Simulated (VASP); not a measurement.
**W12C13: single point with PBE**

System: W12C13, a slab with vacuum.

```
W C
1.0
     5.79900    0.00000    0.00000
    -2.89950    5.02208    0.00000
     0.00000    0.00000   20.07550
W C
12 13
Cartesian
  0.0000 0.0000 1.0000
  -0.0310 0.0048 3.8570
  -0.0843 -0.0031 6.8083
  -1.4498 2.5110 1.0000
  -1.4771 2.5094 3.8563
  -1.5334 2.5100 6.8027
  2.8995 0.0000 1.0000
  2.8705 0.0024 3.8634
  2.8108 -0.0041 6.8444
  1.4498 2.5110 1.0000
  1.4249 2.5129 3.8071
  1.3820 2.5185 6.5223
  1.4497 0.8370 2.4151
  1.4108 0.8217 5.2250
  1.3137 1.0416 8.0650
  0.0000 3.3481 2.4151
  -0.0600 3.3687 5.2203
  0.0599 3.2256 8.0635
  4.3493 0.8370 2.4151
  4.2909 0.8356 5.2911
  4.2475 0.8463 7.9292
  2.8995 3.3481 2.4151
  2.8629 3.3567 5.2142
  2.6471 3.2631 7.9762
  6.9058 2.3781 8.5540
```

```yaml
Program: VASP 6.6.1
Task: single point
Functional: PBE
Potentials_or_basis: VASP PAW PBE potentials, release 64 (W_sv, C)
Cutoff: 520 eV
k_mesh: 3 × 3 × 1
Occupations: fermi-dirac, width 0.1 eV
Spin: no spin polarisation
Dipole_correction: no
Further_INCAR_settings: LREAL = Auto; ALGO = Normal; EDIFF = 1e-07; NBANDS = 128
```

```
Largest force          : 2.337 eV/Å
Band gap on the k mesh : zero (bands 110 and 111 overlap by 0.69 eV)
```

Forces in eV/Å, atoms in the order of the input:
```
W   -0.062  0.026  0.811
W   -0.001 -0.004  0.040
W   -0.042 -0.247  0.215
W   -0.033 -0.022  0.809
W    0.006 -0.017  0.042
W   -0.251  0.024  0.237
W   -0.041  0.004  0.851
W    0.034  0.007 -0.032
W   -0.019 -0.074 -0.010
W   -0.027  0.002  0.503
W    0.007 -0.008 -0.154
W   -0.254 -0.182 -0.396
C   -0.154 -0.196 -0.856
C   -0.001 -0.106 -0.124
C   -0.120 -0.035 -0.195
C   -0.362  0.144 -0.878
C   -0.072  0.012 -0.121
C   -0.052 -0.152 -0.219
C   -0.162  0.022 -0.796
C    0.053  0.010  0.123
C    0.080  0.000  0.112
C   -0.010  0.105 -0.853
C   -0.006 -0.006  0.007
C   -0.565 -0.348  0.493
C    2.054  1.043  0.391
```

Levels at points of the mesh, in eV from the Fermi level:
```tsv
k point	band 109	band 110	band 111	band 112	band 113	band 114
(0.00, 0.00, 0.00)	0.46	0.55	0.57	0.60	0.97	1.01
```

Run time: 47 min on 1 thread of Oxide Virtual Turin-like Processor (shared host), peak memory 0.78 GiB.

Caveat: the k points lie up to 0.42 Å⁻¹ apart, too coarse for converged energies and pressures of a metal; there is no dipole correction, which matters where the two faces differ; spin-orbit coupling is left out, which moves the levels of the heavy elements.
